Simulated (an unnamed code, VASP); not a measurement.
## InSe: VASP beside the unnamed code

INCAR

```
SYSTEM = InSe
PREC = Accurate
ENCUT = 500
EDIFF = 1E-6
ISMEAR = 0
SIGMA = 0.03
LREAL = .False.
LASPH = .True.
NELM = 120
ALGO = Normal
ISIF = 2
LWAVE = .False.
LCHARG = .False.
GGA = PS
NBANDS = 69
GGA_COMPAT = .False.
```

Contents of KPOINTS:

```
regular mesh
0
Gamma
  10 10 2
  0 0 0
```

File POSCAR:

```
InSe
1.0
   -1.9999996503     -3.4641010095      0.0000000000
    1.9999996503     -3.4641010095      0.0000000000
    0.0000000000      0.0000000000     24.8000100000
In Se
6 6
Direct
    0.0000000000      0.0000000000      0.7819511070
    0.3333333333      0.3333333333      0.1112521839
    0.6666666667      0.6666666667      0.4466016454
    1.0000000000      1.0000000000      0.8948297357
    0.3333333333      0.3333333333      0.2241308126
    0.6666666667      0.6666666667      0.5594802742
    1.0000000000      1.0000000000      0.3951255031
    0.3333333333      0.3333333333      0.7304749646
    0.6666666667      0.6666666667      0.0597760415
    1.0000000000      1.0000000000      0.6109228816
    0.3333333333      0.3333333333      0.9462723431
    0.6666666667      0.6666666667      0.2755734200
```

Input for the unnamed code:

```yaml
crystal:
  lattice:
    - [-1.9999996503, -3.4641010095, 0.0]
    - [1.9999996503, -3.4641010095, 0.0]
    - [0.0, 0.0, 24.80001]
  atoms:
    - { symbol: In, position: [0.0, 0.0, 0.781951107] }
    - { symbol: In, position: [0.3333333333, 0.3333333333, 0.1112521839] }
    - { symbol: In, position: [0.6666666667, 0.6666666667, 0.4466016454] }
    - { symbol: In, position: [1.0, 1.0, 0.8948297357] }
    - { symbol: In, position: [0.3333333333, 0.3333333333, 0.2241308126] }
    - { symbol: In, position: [0.6666666667, 0.6666666667, 0.5594802742] }
    - { symbol: Se, position: [1.0, 1.0, 0.3951255031] }
    - { symbol: Se, position: [0.3333333333, 0.3333333333, 0.7304749646] }
    - { symbol: Se, position: [0.6666666667, 0.6666666667, 0.0597760415] }
    - { symbol: Se, position: [1.0, 1.0, 0.6109228816] }
    - { symbol: Se, position: [0.3333333333, 0.3333333333, 0.9462723431] }
    - { symbol: Se, position: [0.6666666667, 0.6666666667, 0.27557342] }
basis:
  ecutwfc: 420
kpoints:
  mp_grid: { grid: [10, 10, 2] }
hamiltonian:
  xc: pbesol
scf:
  occupations: { method: gaussian, width: 0.03 }
output:
  forces: true
  stress: true
  eigenvalues: true
```

Alike in both runs: task single point; functional PBEsol; k mesh 10 × 10 × 2; occupations gaussian, width 0.03 eV; no spin polarisation.

|  | VASP | unnamed code |
| --- | --- | --- |
| version | VASP 6.6.1 | unnamed code |
| potentials or method | VASP PAW PBE potentials, release 64 (In_d, Se) | scalar-relativistic, plane waves, PAW |
| plane-wave cutoff (eV) | 500 | 420 |
| valence electrons in the cell | 114 | 174 |

The unnamed code gave:

| Property | Result |
| --- | --- |
| gap on the k mesh at the Fermi level (eV) | 0.27 |
| least direct gap on the mesh (eV) | 0.27 |
| pressure (GPa) | 0.3 |
| traceless stress, the component that is largest in VASP (GPa) | -0.33 |
| rms of the force components (eV/Å) | 0.066 |

Problem. Which values does VASP return?

Solution. gap on the k mesh at the Fermi level (eV): 0.26; least direct gap on the mesh (eV): 0.26; pressure (GPa): 0.4; traceless stress, the component that is largest in VASP (GPa): -0.34; rms of the force components (eV/Å): 0.074.

VASP's potentials were made for PBE, not for PBEsol. Atom by atom the forces differ by 0.011 eV/Å (rms over components). VASP's potentials hold 114 valence electrons a cell and the unnamed code's 174, so a difference there can come from the potentials and not from the codes.

Run times:

|  | VASP | unnamed code |
| --- | --- | --- |
| wall time | not given | 24 s |
| run on | 1 core | 2 threads |
| processor | Intel Xeon Platinum 8259CL (Skylake/Cascade Lake) | Intel Xeon 6975P-C (Granite Rapids) |
| launch command | `mpirun -np 1 vasp_std > vasp.out` | `dft run input.yaml --threads 2 --pin off --max-ram 5120MiB --backend cpu --events-out ev --progress --plain --runs-dir out` |

Each time is that of a single run on a shared host, so it is rough. A time includes anything else that the run computed. The unnamed code was a development build.
